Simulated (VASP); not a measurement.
## SbSe: single point with revPBE

SbSe:

```
CELL_PARAMETERS angstrom
2.11220 3.60178 -0.00533
-2.13755 3.61642 0.06559
-0.16112 -2.32288 9.96292
ATOMIC_POSITIONS crystal
Sb 0.35134 0.41573 0.16979
Sb 0.61625 0.50959 0.79907
Se 0.68336 0.77046 0.31110
Se 0.95441 0.01853 0.96816
```

* Program: VASP 6.6.1
* Task: single point
* Functional: revPBE
* Potentials or basis: VASP PAW PBE potentials, release 64 (Sb, Se)
* Cutoff: 400 eV
* k mesh: 5 × 5 × 2, shifted
* Occupations: gaussian, width 0.0826 eV
* Spin: no spin polarisation
* Dipole correction: no
* Further INCAR settings: ALGO = Normal; EDIFF = 1e-06; NBANDS = 19

The pressure is -0.3 GPa, the largest force is 0.765 eV/Å and the band gap on the k mesh is 0.22 eV.

Forces in eV/Å, atoms in the order of the input:
```
Sb   0.294 -0.562 -0.371
Sb  -0.442  0.434 -0.140
Se  -0.089  0.709  0.273
Se   0.237 -0.581  0.238
```

Stress tensor (GPa, compression positive):
```
-1.01 -0.84  1.09
-0.84 -0.43  0.60
 1.09  0.60  0.51
```

Levels at points of the mesh, in eV from the valence-band top:
```csv
k point,band 8,band 9,band 10,band 11,band 12,band 13,band 14,band 15
"(0.00, 0.00, 0.25)",-2.15,-2.00,-1.70,-0.83,0.22,0.60,0.90,1.83
```

Run time: 50 s on 1 thread of Intel(R) Xeon(R) Processor (Emerald Rapids) (shared host), peak memory 0.23 GiB.

Caveat: the PAW data sets were made with another functional, which shifts forces and pressure a little; spin-orbit coupling is left out, which moves the levels of the heavy elements; a shifted mesh leaves out Γ, where band edges can lie. A k mesh can miss the band edges.
